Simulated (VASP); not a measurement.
Cu2O3:

```
Cu O
1.0
     4.22655    0.00000    0.00000
     0.00000    4.22655    0.00000
     0.00000    0.00000    3.85437
Cu O
2 3
Direct
  0.00000 0.50000 0.50000
  0.50000 0.00000 0.50000
  0.00000 0.50000 0.00000
  0.50000 0.00000 0.00000
  0.00000 0.00000 0.50000
```

| Property | Result |
| --- | --- |
| Program | VASP 6.6.1 |
| Task | relaxation of cell and atoms |
| Functional | PBEsol |
| Potentials or basis | VASP PAW PBE potentials, release 64 (Cu, O) |
| Cutoff | 600 eV |
| k mesh | 5 × 5 × 6 |
| Occupations | methfessel-paxton, width 0.05 eV |
| Spin | collinear spin |
| Starting moments | [0.6, 0.6, 0.0, 0.0, 0.0] μB |

At the start: pressure -16.9 GPa; volume 13.77 Å³/atom.

**Question.** Where does the relaxation end?

**Answer.** Over 8 steps the energy falls by 191.6 meV/atom and the volume is 11.12 Å³/atom (-19.3 %); space group P4/mmm (No. 123, to 0.1 Å) before and after; moment 1.80 μB per cell.

Step by step:
```csv
step,energy change (eV),largest force (eV/Å),pressure (GPa),volume (Å³)
1,0.0000,0.0000,-16.86,68.85
2,-0.7716,0.0000,8.16,55.28
3,-0.8990,0.0000,-1.50,58.22
4,-0.8990,0.0000,-2.06,58.42
5,-0.9402,0.0000,-1.41,57.12
6,-0.9560,0.0000,-0.60,56.10
7,-0.9374,0.0000,1.98,54.06
8,-0.9580,0.0000,0.00,55.59
```

Final structure:
```
Cu O
1.0
     3.95137    0.00000    0.00000
     0.00000    3.95137    0.00000
     0.00000    0.00000    3.56057
Cu O
2 3
Direct
  0.00000 0.50000 0.50000
  0.50000 0.00000 0.50000
  0.00000 0.50000 0.00000
  0.50000 0.00000 0.00000
  0.00000 0.00000 0.50000
```

Caveat: the volume moved by over 15 % at a fixed basis, so the end points are rough; the PAW data sets were made with another functional, which shifts forces and pressure a little.

Time and hardware: the PBEsol cell relaxation behind this (5 atoms in its input) took 19 min of wall time on one MPI rank of virtual AMD Turin. The command was `mpirun -np 1 vasp_std > vasp.out`. The host was shared, so the time is rough.
